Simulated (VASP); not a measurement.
# SiTeS in VASP: a series of runs

Aim: see how the results for SiTeS move with the level of theory and the settings. Levels: PBE, r2SCAN. Tasks: relaxation of cell and atoms.

Program: VASP 6.6.1. These are calculated values, not measurements. Logs are shortened: lines on timing, memory, paths and dates and some standing lists are left out, and cuts for length are marked.

## 1. The cell of the first run

The cell holds a slab with vacuum, 3 atoms: a = 3.106 Å, b = 3.106 Å, c = 18.000 Å, α = 90.00°, β = 90.00°, γ = 120.00°.

## 2. Relaxation of cell and atoms, PBE

INCAR

```
PREC = Accurate ; ENCUT = 500
EDIFF = 1E-7 ; ISMEAR = -1
SIGMA = 0.02 ; LREAL = F
LASPH = T ; NELM = 120
ALGO = Normal ; ISIF = 3
LWAVE = F ; LCHARG = F
LDIPOL = T ; IDIPOL = 3
DIPOL = 0.5 0.5 0.500 ; GGA = PE
IBRION = 2 ; NSW = 80
EDIFFG = -0.005 ; GGA_COMPAT = F
NELMIN = 4 ; NELMDL = -8
LATTICE_CONSTRAINTS = .TRUE. .TRUE. .FALSE.
```

KPOINTS

```
regular mesh
0
Gamma
  12 12 1
```

POSCAR

```
SiTeS
1.0
    3.1056300600      0.0000000000      0.0000000000
   -1.5528150300      2.6895545267      0.0000000000
    0.0000000000      0.0000000000     18.0000000000
Si S Te
1 1 1
Direct
    0.3333333333      0.6666666667      0.5000000000
    0.6666666667      0.3333333333      0.5842296867
    0.6666666667      0.3333333333      0.4157703133
```

Potentials or basis: VASP PAW PBE potentials, release 64 (Si, S, Te).

Run with:

```sh
> cat potpaw_PBE.64/Si/POTCAR potpaw_PBE.64/S/POTCAR potpaw_PBE.64/Te/POTCAR > POTCAR
> mpirun -np 1 vasp_std > vasp.out
```

OUTCAR:

```text
PREC = Accurate
   ENCUT = 500
   EDIFF = 1E-7
   ISMEAR = -1
   LREAL = F
   LASPH = T
   NELM = 120
   ISIF = 3
   GGA = PE
   IBRION = 2
   NSW = 80
   EDIFFG = -0.005
   NELMIN = 4
   NELMDL = -8

 ion  position               nearest neighbor table
   1  0.333  0.667  0.500-   2 2.35   3 2.35   2 2.35   3 2.35   2 2.35   3 2.35
   2  0.667  0.333  0.584-   1 2.35   1 2.35   1 2.35   3 3.03
   3  0.667  0.333  0.416-   1 2.35   1 2.35   1 2.35   2 3.03

  LATTYP: Found a hexagonal cell.
 ALAT       =     3.1056300600
 C/A-ratio  =     5.7959253524

  Lattice vectors:

 A1 = (   3.1056300600,   0.0000000000,   0.0000000000)
 A2 = (  -1.5528150300,   2.6895545267,   0.0000000000)
 A3 = (   0.0000000000,   0.0000000000,  18.0000000000)

Analysis of symmetry for initial positions (statically):
=====================================================================
 Subroutine PRICEL returns:
 Original cell was already a primitive cell.

 Routine SETGRP: Setting up the symmetry group for a
 hexagonal supercell.

 Subroutine GETGRP returns: Found  6 space group operations
 (whereof  6 operations were pure point group operations)
 out of a pool of 24 trial point group operations.

The static configuration has the point symmetry C_3v.

Analysis of symmetry for dynamics (positions and initial velocities):
=====================================================================
 Subroutine PRICEL returns:
 Original cell was already a primitive cell.

 Routine SETGRP: Setting up the symmetry group for a
 hexagonal supercell.

 Subroutine GETGRP returns: Found  6 space group operations
 (whereof  6 operations were pure point group operations)
 out of a pool of 24 trial point group operations.

The dynamic configuration has the point symmetry C_3v.

 Subroutine INISYM returns: Found  6 space group operations
 (whereof  6 operations are pure point group operations),
 and found     1 'primitive' translations

----------------------------------------------------------------------------------------

                                     Primitive cell

  volume of cell :     150.3497

  direct lattice vectors                    reciprocal lattice vectors
     3.105630060  0.000000000  0.000000000     0.321995853  0.185904392  0.000000000
    -1.552815030  2.689554527  0.000000000     0.000000000  0.371808785  0.000000000
     0.000000000  0.000000000 18.000000000     0.000000000  0.000000000  0.055555556

  length of vectors
     3.105630060  3.105630060 18.000000000     0.371808785  0.371808785  0.055555556

  position of ions in fractional coordinates (direct lattice)
     0.333333333  0.666666667  0.500000000
     0.666666667  0.333333333  0.584229687
     0.666666667  0.333333333  0.415770313

  ion indices of the primitive-cell ions
[... 223 lines left out ...]
  ---------------------------------------------------
  free  energy   TOTEN  =       -12.1090873582 eV

  energy  without entropy=      -12.1057973557  energy(sigma->0) =      -12.10744236

 dipolmoment           0.000000      0.000000     -0.000278 electrons x Angstroem

 E-fermi :   0.0116     XC(G=0):  -4.3907

 val. band max:       -0.0100786044   @ k =   0.3333   0.0833   0.0000
 cond. band min:       0.0329919275   @ k =   0.2500   0.0833   0.0000
 fundamental gap:      0.0430705320
 Fermi energy:         0.0115800328

 k-point     1 :       0.0000    0.0000    0.0000
  band No.  band energies     occupation
      1     -15.8199      2.00000
      2     -13.3856      2.00000
      3      -7.9957      2.00000
      4      -3.9379      2.00000
      5      -1.8589      2.00000
      6      -1.8589      2.00000
      7       0.6124      0.00000
      8       2.9099      0.00000
      9       2.9099      0.00000
     10       3.1294      0.00000
     11       3.9127      0.00000
     12       3.9127      0.00000
[... 256 lines left out ...]
 k-point    19 :       0.3333    0.3333    0.0000
  band No.  band energies     occupation
      1     -13.3559      2.00000
      2      -9.9560      2.00000
      3      -8.5808      2.00000
      4      -6.4259      2.00000
      5      -5.0059      2.00000
      6      -4.4041      2.00000
      7      -4.1250      2.00000
      8      -0.9770      2.00000
      9      -0.9720      2.00000
     10       0.6721      0.00000
     11       4.4129      0.00000
     12       5.3009      0.00000

[... ionic steps 4 to 16 ...]

--------------------------------------- Ionic step       17  -------------------------------------------

 number of electron      15.9999999 magnetization

------------------------ aborting loop because EDIFF is reached ----------------------------------------
[... 69 lines left out ...]
--------------------------------------- Ionic step       19  -------------------------------------------

 number of electron      15.9999998 magnetization

 dipolmoment           0.000000      0.000000      0.016446 electrons x Angstroem

 Free energy of the ion-electron system (eV)
  ---------------------------------------------------
  ext. energy  EPLUGINS =         0.00000000
  ---------------------------------------------------
  free energy    TOTEN  =       -12.43247386 eV

  energy without entropy =      -12.42787340  energy(sigma->0) =      -12.43017363

 E-fermi :  -0.1860     XC(G=0):  -4.3512

 val. band max:       -0.1897439022   @ k =   0.2500   0.0833   0.0000
 cond. band min:      -0.1822128148   @ k =   0.3333   0.0833   0.0000
 fundamental gap:      0.0075310874
 Fermi energy:        -0.1859669353

 k-point     1 :       0.0000    0.0000    0.0000
  band No.  band energies     occupation
      1     -15.8373      2.00000
      2     -13.2686      2.00000
      3      -7.9927      2.00000
      4      -3.9186      2.00000
      5      -2.2296      2.00000
      6      -2.2296      2.00000
      7       0.3566      0.00000
      8       2.5120      0.00000
      9       2.5120      0.00000
     10       2.6979      0.00000
     11       3.4963      0.00000
     12       3.4963      0.00000
[... 258 lines left out ...]
      1     -13.5523      2.00000
      2     -10.1179      2.00000
      3      -8.7372      2.00000
      4      -6.5079      2.00000
      5      -4.9689      2.00000
      6      -4.5242      2.00000
      7      -4.0938      2.00000
      8      -1.1456      2.00000
      9      -1.1106      2.00000
     10       0.6084      0.00000
     11       4.2166      0.00000
     12       5.0097      0.00000

------------------------ aborting loop because EDIFF is reached ----------------------------------------

 vacuum level on the upper side and lower side of the slab       (xc-potential included)         0.138        -0.163

  FORCE on cell =-STRESS in cart. coord.  units (eV):
  Direction    XX          YY          ZZ          XY          YZ          ZX
  --------------------------------------------------------------------------------------
  -------------------------------------------------------------------------------------
  Total       -0.0034235     -0.0034235     -0.0085710      0.0000000     -0.0000000      0.0000000
  in kB       -0.0316707     -0.0316707     -0.0792899      0.0000000     -0.0000000      0.0000000
  external PRESSURE =      -0.0475438 kB  Pullay stress =       0.0000000 kB
[... 18 lines left out ...]
  FREE ENERGIE OF THE ION-ELECTRON SYSTEM (eV)
  ---------------------------------------------------
  free  energy   TOTEN  =       -12.4324738614 eV

  energy  without entropy=      -12.4278733994  energy(sigma->0) =      -12.43017363

 reached required accuracy - stopping structural energy minimisation

 vacuum level on the upper side and lower side of the slab         4.618         4.307
```

CONTCAR:

```text
SiTeS
   1.00000000000000
     3.3332014441625697    0.0000000000000000    0.0000000000000000
    -1.6666007220812848    2.8866371265561512    0.0000000000000000
     0.0000000000000000    0.0000000000000000   18.0000000000000000
  Si              S               Te
     1     1     1
Direct
     0.3333333332999970    0.6666666667000030    0.5184128743767753
     0.6666666667000030    0.3333333332999970    0.5925652231318734
     0.6666666667000030    0.3333333332999970    0.3890219024913510

  0.00000000E+00  0.00000000E+00  0.00000000E+00
  0.00000000E+00  0.00000000E+00  0.00000000E+00
  0.00000000E+00  0.00000000E+00  0.00000000E+00
```

It took 5.1 min on 1 thread of Intel Xeon 6975P-C (Granite Rapids), shared host; peak memory 0.3 GiB.

What came out:

| Item | Value |
| --- | --- |
| Free energy | -12.4325 eV |
| Relaxed cell | a = 3.333 Å, b = 3.333 Å, c = 18.000 Å, α = 90.00°, β = 90.00°, γ = 120.00° |
| Space group after relaxing (to 0.1 Å) | P3m1 (No. 156) |
| Energy gained by relaxing | 936.0 meV/atom |
| Ionic steps | 19 |
| Band gap on the k mesh | zero (bands 8 and 9 overlap by 3.68 eV) |

Step by step:
```tsv
step	energy change (eV)	largest force (eV/Å)	pressure (GPa)	volume (Å³)
1	0.0000	7.6601	14.15	150.35
2	-1.8241	0.6950	-2.42	225.52
3	-2.4847	0.8653	0.19	188.53
4	-2.4842	0.9371	0.31	187.72
5	-2.5654	1.1067	0.33	183.47
6	-2.7060	1.2899	0.50	171.00
7	-2.7545	0.8843	0.54	169.88
8	-2.7810	0.5021	0.67	168.76
9	-2.7680	0.4768	1.06	166.54
10	-2.7889	0.1541	0.78	167.94
11	-2.8051	0.1015	0.27	171.23
12	-2.8078	0.0706	-0.03	173.43
13	-2.8078	0.0725	-0.02	173.29
14	-2.8078	0.0739	0.00	173.18
15	-2.8080	0.0321	0.02	173.14
16	-2.8080	0.0278	0.04	173.11
17	-2.8080	0.0217	0.02	173.17
18	-2.8081	0.0072	-0.01	173.31
19	-2.8081	0.0014	0.00	173.19
```

Final structure:
```yaml
crystal:
  lattice:
    - [3.33320, 0.00000, 0.00000]
    - [-1.66660, 2.88664, 0.00000]
    - [0.00000, 0.00000, 18.00000]
  atoms:
    - { symbol: Si, position: [0.33333, 0.66667, 0.51841] }
    - { symbol: S, position: [0.66667, 0.33333, 0.59257] }
    - { symbol: Te, position: [0.66667, 0.33333, 0.38902] }
```

Caveat: the volume moved by over 15 % at a fixed basis, so the end points are rough; spin-orbit coupling is left out, which moves the levels of the heavy elements.

## 3. Relaxation of cell and atoms, r2SCAN

This run uses another cell than the first one.

POSCAR

```
SiTeS
1.0
    3.3345518513      0.0000000000      0.0000000000
   -1.6672759257      2.8878066135      0.0000000000
    0.0000000000      0.0000000000     29.8645374424
Si S Te
1 1 1
Direct
    0.3333333333      0.6666666667      0.3124095996
    0.6666666667      0.3333333333      0.3571887131
    0.6666666667      0.3333333333      0.2344839973
```

INCAR.step1

```
SYSTEM = SiTeS
ALGO = Normal
DIPOL = 0.5 0.5 0.301
EDIFF = 1E-5
EDIFFG = -0.005
ENCUT = 550
GGA = PE
GGA_COMPAT = .FALSE.
IBRION = 2
IDIPOL = 3
ISIF = 3
ISMEAR = -1
LASPH = .TRUE.
LATTICE_CONSTRAINTS = .TRUE. .TRUE. .FALSE.
LCHARG = .FALSE.
LDIPOL = .TRUE.
LREAL = .FALSE.
LWAVE = .TRUE.
NELM = 120
NELMDL = -8
NELMIN = 4
NSW = 100
PREC = Accurate
SIGMA = 0.02
```

INCAR.step2

```
SYSTEM = SiTeS
ALGO = Normal
DIPOL = 0.5 0.5 0.301
EDIFF = 1E-7
EDIFFG = -0.005
ENCUT = 550
GGA_COMPAT = .FALSE.
IBRION = 2
IDIPOL = 3
ISIF = 3
ISMEAR = -1
ISTART = 1
LASPH = .TRUE.
LATTICE_CONSTRAINTS = .TRUE. .TRUE. .FALSE.
LCHARG = .FALSE.
LDIPOL = .TRUE.
LMIXTAU = .TRUE.
LREAL = .FALSE.
LWAVE = .FALSE.
METAGGA = R2SCAN
NELM = 120
NELMIN = 4
NSW = 80
PREC = Accurate
SIGMA = 0.02
```

KPOINTS

```
k-points
0
G
  12 12 1
  0 0 0
```

Potentials or basis: VASP PAW PBE potentials, release 64 (Si, S, Te).

Run with:

```sh
> cat potpaw_PBE.64/Si/POTCAR potpaw_PBE.64/S/POTCAR potpaw_PBE.64/Te/POTCAR > POTCAR
> cp INCAR.step1 INCAR
> mpirun -np 1 vasp_std > vasp.out
> cp INCAR.step2 INCAR
> mpirun -np 1 vasp_std > vasp.out
```

OUTCAR:

```text
SYSTEM = SiTeS
   EDIFF = 1E-7
   EDIFFG = -0.005
   ENCUT = 550
   IBRION = 2
   ISIF = 3
   ISMEAR = -1
   ISTART = 1
   LASPH = .TRUE.
   LREAL = .FALSE.
   METAGGA = R2SCAN
   NELM = 120
   NELMIN = 4
   NSW = 80
   PREC = Accurate

 ion  position               nearest neighbor table
   1  0.333  0.667  0.312-   2 2.34   2 2.34   2 2.34   3 3.02   3 3.02   3 3.02
   2  0.667  0.333  0.357-   1 2.34   1 2.34   1 2.34
   3  0.667  0.333  0.234-   1 3.02   1 3.02   1 3.02

  LATTYP: Found a hexagonal cell.
 ALAT       =     3.3345518513
 C/A-ratio  =     8.9560872867

  Lattice vectors:

 A1 = (   3.3345518513,   0.0000000000,   0.0000000000)
 A2 = (  -1.6672759257,   2.8878066135,   0.0000000000)
 A3 = (   0.0000000000,   0.0000000000,  29.8645374424)

Analysis of symmetry for initial positions (statically):
=====================================================================
 Subroutine PRICEL returns:
 Original cell was already a primitive cell.

 Routine SETGRP: Setting up the symmetry group for a
 hexagonal supercell.

 Subroutine GETGRP returns: Found  6 space group operations
 (whereof  6 operations were pure point group operations)
 out of a pool of 24 trial point group operations.

The static configuration has the point symmetry C_3v.

Analysis of symmetry for dynamics (positions and initial velocities):
=====================================================================
[... 457 lines left out ...]
  ext. energy  EPLUGINS =         0.00000000
  ---------------------------------------------------
  free energy    TOTEN  =       -41.74515874 eV

  energy without entropy =      -41.74071203  energy(sigma->0) =      -41.74293539

 E-fermi :  -2.0276     XC(G=0):  -2.6488

 val. band max:       -2.0379403179   @ k =   0.2500   0.0833   0.0000
 cond. band min:      -2.0173523738   @ k =   0.3333   0.0833   0.0000
 fundamental gap:      0.0205879441
 Fermi energy:        -2.0275709688

 k-point     1 :       0.0000    0.0000    0.0000
  band No.  band energies     occupation
      1     -18.6577      2.00000
      2     -15.7251      2.00000
      3     -10.2271      2.00000
      4      -6.0259      2.00000
      5      -4.4462      2.00000
      6      -4.4462      2.00000
      7      -1.2914      0.00000
      8       0.7917      0.00000
      9       0.7917      0.00000
     10       1.1880      0.00000
     11       1.7687      0.00000
     12       1.7687      0.00000
[... 258 lines left out ...]
      1     -16.2618      2.00000
      2     -12.3068      2.00000
      3     -11.1500      2.00000
      4      -8.8373      2.00000
      5      -7.1258      2.00000
      6      -6.7042      2.00000
      7      -6.1646      2.00000
      8      -3.0846      2.00000
      9      -3.0002      2.00000
     10      -1.1038      0.00000
     11       2.7014      0.00000
     12       3.6111      0.00000

------------------------ aborting loop because EDIFF is reached ----------------------------------------

 vacuum level on the upper side and lower side of the slab       (xc-potential included)         0.104        -0.109

  FORCE on cell =-STRESS in cart. coord.  units (eV):
  Direction    XX          YY          ZZ          XY          YZ          ZX
  --------------------------------------------------------------------------------------
  -------------------------------------------------------------------------------------
  Total        0.0010648      0.0010648     -0.0160612     -0.0000000      0.0000000     -0.0000000
  in kB        0.0059446      0.0059446     -0.0896702     -0.0000000      0.0000000     -0.0000000
  external PRESSURE =      -0.0259270 kB  Pullay stress =       0.0000000 kB
[... 18 lines left out ...]
  FREE ENERGIE OF THE ION-ELECTRON SYSTEM (eV)
  ---------------------------------------------------
  free  energy   TOTEN  =       -41.7451587449 eV

  energy  without entropy=      -41.7407120251  energy(sigma->0) =      -41.74293539

 reached required accuracy - stopping structural energy minimisation

 vacuum level on the upper side and lower side of the slab         2.821         2.605
```

Wall time 44 min (1 thread of Intel Xeon 6975P-C (Granite Rapids), shared host); peak memory 0.62 GiB.

What came out:

* Free energy: -41.7452 eV
* Relaxed cell: a = 3.331 Å, b = 3.331 Å, c = 29.865 Å, α = 90.00°, β = 90.00°, γ = 120.00°
* Space group after relaxing (to 0.1 Å): P3m1 (No. 156)
* Energy gained by relaxing: 1.1 meV/atom
* Ionic steps: 9
* Band gap on the k mesh: zero (bands 8 and 9 overlap by 3.82 eV)

Forces in eV/Å, atoms in the order of the input:
```
Si   0.000  0.000  0.001
S    0.000  0.000 -0.002
Te   0.000  0.000  0.001
```

Step by step:
```csv
step,energy change (eV),largest force (eV/Å),pressure (GPa),volume (Å³)
1,0.0000,0.2945,-0.15,287.58
2,-0.0027,0.1035,0.05,286.22
3,-0.0030,0.0414,0.00,286.56
4,-0.0032,0.0306,-0.02,287.05
5,-0.0032,0.0258,-0.03,287.28
6,-0.0033,0.0151,-0.02,287.15
7,-0.0033,0.0071,-0.01,287.05
8,-0.0033,0.0106,0.01,286.85
9,-0.0033,0.0025,0.00,286.97
```

Final structure:
```
CELL_PARAMETERS angstrom
3.33102 0.00000 0.00000
-1.66551 2.88475 0.00000
0.00000 0.00000 29.86454
ATOMIC_POSITIONS crystal
Si 0.33333 0.66667 0.31260
S 0.66667 0.33333 0.35669
Te 0.66667 0.33333 0.23479
```

Levels at points of the mesh, in eV from the Fermi level:
| k point | band 6 | band 7 | band 8 | band 9 | band 10 | band 11 |
| --- | --- | --- | --- | --- | --- | --- |
| (0.00, 0.00, 0.00) | -2.42 | 0.74 | 2.82 | 2.82 | 3.22 | 3.80 |
| (0.50, 0.00, 0.00) | -4.07 | -2.03 | -1.30 | 0.26 | 1.20 | 3.65 |

Caveat: the PAW data sets were made with another functional, which shifts forces and pressure a little; spin-orbit coupling is left out, which moves the levels of the heavy elements.

The gap in the log of VASP goes by the Fermi energy; the results here count the filled bands.